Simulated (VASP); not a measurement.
Mg: relaxation of cell and atoms with PBE

The system is Mg.

```
CELL_PARAMETERS angstrom
0.00000 2.64696 2.71590
1.61743 0.00000 2.71590
1.61743 2.64696 0.00000
ATOMIC_POSITIONS crystal
Mg 0.00000 0.00000 0.00000
```

* Program: VASP 6.6.1
* Task: relaxation of cell and atoms
* Functional: PBE
* Potentials or basis: VASP PAW PBE potentials, release 64 (Mg)
* Cutoff: 600 eV
* k mesh: 22 × 22 × 22
* Occupations: gaussian, width 0.1 eV
* Spin: no spin polarisation
* Dipole correction: no
* Further INCAR settings: ALGO = Fast; EDIFF = 1e-06; IBRION = 2; EDIFFG = -0.01; NSW = 100; ISIF = 3

```json
{"Relaxed volume": "22.88 Å³/atom", "Relaxed cell": "a = 3.671 Å, b = 3.103 Å, c = 3.100 Å, α = 72.56°, β = 53.75°, γ = 53.69°", "Space group after relaxing (to 0.1 Å)": "I4/mmm (No. 139)", "Energy gained by relaxing": "6.5 meV/atom", "Ionic steps": "11", "Pressure after relaxing": "0.0 GPa", "Band gap on the k mesh": "zero (bands 1 and 2 overlap by 4.56 eV)"}
```

Stress tensor (GPa, compression positive):
```
 0.06  0.00  0.00
 0.00  0.04  0.00
 0.00  0.00 -0.03
```

The path:
```
step  energy change (eV)  largest force (eV/Å)  pressure (GPa)  volume (Å³)
   1              0.0000                0.0000           -0.22        23.26
   2             -0.0025                0.0000           -0.13        23.15
   3             -0.0046                0.0000            0.05        22.97
   4             -0.0028                0.0000            0.58        22.59
   5             -0.0049                0.0000            0.19        22.86
   6             -0.0056                0.0000            0.00        22.96
   7             -0.0060                0.0000           -0.45        23.21
   8             -0.0061                0.0000           -0.32        23.13
   9             -0.0065                0.0000           -0.03        22.92
  10             -0.0065                0.0000            0.00        22.89
  11             -0.0065                0.0000            0.02        22.88
```

Final structure:
```yaml
crystal:
  lattice:
    - [0.00000, 2.59411, 2.59697]
    - [1.69783, 0.00000, 2.59697]
    - [1.69783, 2.59411, 0.00000]
  atoms:
    - { symbol: Mg, position: [0.00000, 0.00000, 0.00000] }
```

Levels at points of the mesh, in eV from the Fermi level:
```csv
k point,band 1,band 2,band 3,band 4,band 5
"(0.00, 0.00, 0.00)",-6.99,12.01,13.61,14.17,14.35
"(0.50, 0.00, 0.00)",-1.39,-0.73,8.19,8.94,9.73
"(0.50, 0.50, 0.00)",-1.74,-1.31,9.60,10.28,11.25
"(0.50, 0.00, 0.50)",-1.73,-1.29,9.59,10.26,11.24
"(0.00, 0.50, 0.50)",3.25,3.26,3.61,4.13,5.12
```

It took 30 min on 1 thread of Oxide Virtual Turin-like Processor, with other jobs on the host, peak memory 0.39 GiB.
